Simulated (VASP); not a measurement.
Here is a VASP 6.6.1 calculation.

INCAR

```
PREC = Accurate
ENCUT = 500
EDIFF = 1E-6
ISMEAR = 0
SIGMA = 0.05
LREAL = F
LASPH = T
NELM = 200
ALGO = Normal
ISIF = 2
LWAVE = F
LCHARG = F
GGA = PE
NBANDS = 16
GGA_COMPAT = F
LMAXMIX = 6
```

The input KPOINTS:

```
regular mesh
0
Gamma
  10 10 10
```

Contents of POSCAR:

```
AcSe
1.0
    0.0000000000      3.1571268150      3.1571268150
    3.1571268150      0.0000000000      3.1571268150
    3.1571268150      3.1571268150      0.0000000000
Ac Se
1 1
Direct
    0.5000000000      0.5000000000      0.5000000000
    0.0000000000      0.0000000000      0.0000000000
```

Potentials or basis: VASP PAW PBE potentials, release 64 (Ac, Se).

The run is started by

```bash
$ cat potpaw_PBE.64/Ac/POTCAR potpaw_PBE.64/Se/POTCAR > POTCAR
$ mpirun -np 1 vasp_std > vasp.out
```

(1) Predict the pressure.

(2) Predict the band gap on the k mesh.

## Answers

(1) 0.0 GPa.

(2) zero (an odd number of electrons rules out a gap without spin polarisation).

Caveat: spin-orbit coupling is left out, which moves the levels of the heavy elements; an odd number of electrons without spin polarisation forces a metal; a magnetic or distorted state may lie lower.

Time and hardware: the PBE single point behind this (2 atoms in its input) took 51 s of wall time on one MPI rank of Intel Xeon 8259CL. The host was shared, so the time is rough.
